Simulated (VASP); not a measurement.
Here is a VASP 6.6.1 calculation.

File INCAR:

```
SYSTEM = CoSi
  ALGO = Normal
  EDIFF = 1E-6
  ENCUT = 520
  GGA = PS
  ISIF = 2
  ISMEAR = 0
  LASPH = .True.
  LCHARG = .False.
  LREAL = .False.
  LWAVE = .False.
  NBANDS = 36
  NELM = 80
  PREC = Accurate
  SIGMA = 0.1
```

The input KPOINTS:

```
k-points
0
Gamma
  8 8 8
  0 0 0
```

Contents of POSCAR:

```
CoSi
1.0
    4.4380000000      0.0000000000      0.0000000000
    0.0000000000      4.4380000000      0.0000000000
    0.0000000000      0.0000000000      4.4380000000
Co Si
4 4
Direct
    0.1400000000      0.1400000000      0.1400000000
    0.3600000000      0.8600000000      0.6400000000
    0.6400000000      0.3600000000      0.8600000000
    0.8600000000      0.6400000000      0.3600000000
    0.8430000000      0.8430000000      0.8430000000
    0.6570000000      0.1570000000      0.3430000000
    0.3430000000      0.6570000000      0.1570000000
    0.1570000000      0.3430000000      0.6570000000
```

Potentials or basis: VASP PAW PBE potentials, release 64 (Co, Si).

Run with:

```console
$ cat potpaw_PBE.64/Co/POTCAR potpaw_PBE.64/Si/POTCAR > POTCAR
$ mpirun -np 1 vasp_std > vasp.out
```

**Question.** What does it give for the largest force?

**Answer.** 0.243 eV/Å.

**Question.** Estimate the pressure.

**Answer.** -7.0 GPa.

Forces in eV/Å, atoms in the order of the input:
```
Co   0.140  0.140  0.140
Co  -0.140 -0.140  0.140
Co   0.140 -0.140 -0.140
Co  -0.140  0.140 -0.140
Si  -0.038 -0.038 -0.038
Si   0.038  0.038 -0.038
Si  -0.038  0.038  0.038
Si   0.038 -0.038  0.038
```

Caveat: the cell stands under tension; the PAW data sets were made with another functional, which shifts forces and pressure a little; the run has no spin polarisation. Spin polarisation is off, so any magnetic state and its effect on volume and gap are missing.

The PBEsol single point behind this (8 atoms in its input) took 91 s (wall time) on one MPI rank of Intel Xeon Platinum 8488C (Sapphire Rapids). The host was shared with other jobs, which can slow a run.
